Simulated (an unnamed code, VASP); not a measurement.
# One calculation of CoO, two programs

The input INCAR:

```
PREC = Accurate
ENCUT = 520
EDIFF = 1E-6
ISMEAR = -1
SIGMA = 0.05
LREAL = False
LASPH = True
NELM = 150
ALGO = Normal
ISIF = 2
LWAVE = False
LCHARG = True
ISPIN = 2
MAGMOM = 2 0
LORBIT = 11
LMAXMIX = 4
GGA = PS
LELF = True
LVHAR = True
NBANDS = 18
```

KPOINTS

```
regular mesh
0
Gamma
  16 16 16
```

File POSCAR:

```
CoO
1.0
    0.0000000000      2.1954450000      2.1315000000
    2.1954450000      0.0000000000      2.1315000000
    2.1954450000      2.1954450000      0.0000000000
Co O
1 1
Direct
    0.0000000000      0.0000000000      0.0000000000
    0.5000000000      0.5000000000      0.5000000000
```

Input for the unnamed code:

```yaml
crystal:
  lattice:
    - [0.0, 2.195445, 2.1315]
    - [2.195445, 0.0, 2.1315]
    - [2.195445, 2.195445, 0.0]
  atoms:
    - { symbol: Co, position: [0.0, 0.0, 0.0], spin: 2.0 }
    - { symbol: O, position: [0.5, 0.5, 0.5] }
magnetization:
  spin_polarized: true
kpoints:
  mp_grid: { grid: [16, 16, 16] }
  band_path:
    path:
      - [0.0, 0.0, 0.0]
      - [0.0, 0.5, 0.5]
      - [0.25, 0.75, 0.5]
      - [0.0, 0.5, 0.0]
      - [0.0, 0.0, 0.0]
      - [0.5, 0.5, 0.0]
      - [0.3826125, 0.6173875, 0.0]
      - [-0.3826125, 0.3826125, 0.0]
      - [0.0, 0.0, 0.0]
    npoints: 5
scf:
  occupations: { method: fermi_dirac, width: 0.05 }
hamiltonian:
  xc: pbesol
  pseudopotentials: { kind: all_electron, lapw: { basis_error: 0.0005 } }
output:
  forces: true
  stress: true
  eigenvalues: true
```

Change from the starting cell: equal xx and yy strain of +3 %.

Alike in both runs: task single point; functional PBEsol; k mesh 16 × 16 × 16; occupations fermi-dirac, width 0.05 eV; collinear spin.

|  | VASP | unnamed code |
| --- | --- | --- |
| version | VASP 6.6.1 | unnamed code |
| potentials or method | VASP PAW PBE potentials, release 64 (Co, O), cutoff 520 eV | all-electron LAPW, scalar-relativistic |

|  | VASP | unnamed code | unnamed code less VASP |
| --- | --- | --- | --- |
| pressure (GPa) | -19.0 | -18.8 | +0.25 |
| traceless stress, the component that is largest in VASP (GPa) | -0.14 | -0.29 | -0.149 |
| net moment per atom (μB) | 1.49 | 1.50 | +0.002 |
| size of the moment on the site where the two differ most (μB) | 2.60 | 2.63 | +0.021 |

VASP's potentials were made for PBE, not for PBEsol. Site moments also hang on the region over which each program counts them. The unnamed code ran all-electron here, and VASP with PAW potentials.

Time and hardware:

- unnamed code: 84 s of wall time on 1 thread of an Intel Xeon 6975P-C (Granite Rapids), started by `dft run input.yaml --threads 1 --pin off --max-ram 3072MiB --backend cpu --events-out ev --progress --plain --runs-dir out`.

Each run was timed once on a shared host, so it is rough. A run may also have computed things that aren't shown. The unnamed code was a development build.
